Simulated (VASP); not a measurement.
A run of VASP 6.6.1:

The input INCAR:

```
ALGO = Normal ; EDIFF = 1E-7
EDIFFG = -0.01 ; ENCUT = 600
GGA = PE ; GGA_COMPAT = F
IBRION = 2 ; ISIF = 3
ISMEAR = 0 ; LASPH = T
LCHARG = F ; LREAL = F
LWAVE = F ; NELM = 120
NELMIN = 4 ; NSW = 100
PREC = Accurate ; SIGMA = 0.1
```

KPOINTS

```
k-points
0
Gamma
  12 12 4
```

Contents of POSCAR:

```
BeCd2Te3
1.0
    4.1407664917      0.0000000000      0.0000000000
   -2.0703832458      3.5860089729      0.0000000000
    0.0000000000      0.0000000000     10.2841194048
Be Cd Te
1 2 3
Direct
    0.0000000000      0.0000000000      0.5000000000
    0.3333333333      0.6666666667      0.8229254316
    0.6666666667      0.3333333333      0.1770745684
    0.3333333333      0.6666666667      0.3634635778
    0.6666666667      0.3333333333      0.6365364222
    0.0000000000      0.0000000000      0.0000000000
```

Potentials or basis: VASP PAW PBE potentials, release 64 (Be, Cd, Te).

Run with:

```console
$ cat potpaw_PBE.64/Be/POTCAR potpaw_PBE.64/Cd/POTCAR potpaw_PBE.64/Te/POTCAR > POTCAR
$ mpirun -np 1 vasp_std > vasp.out
```

Hardware: 1 thread of Intel(R) Xeon(R) 6975P-C (Granite Rapids) (shared host).

Problem. How long does it take, and how much memory?

Solution. Wall time 16 min on 1 thread of Intel(R) Xeon(R) 6975P-C (Granite Rapids), on a shared host, peak memory 0.57 GiB. Counts: scf iterations 70, k points 69, ion steps 9.
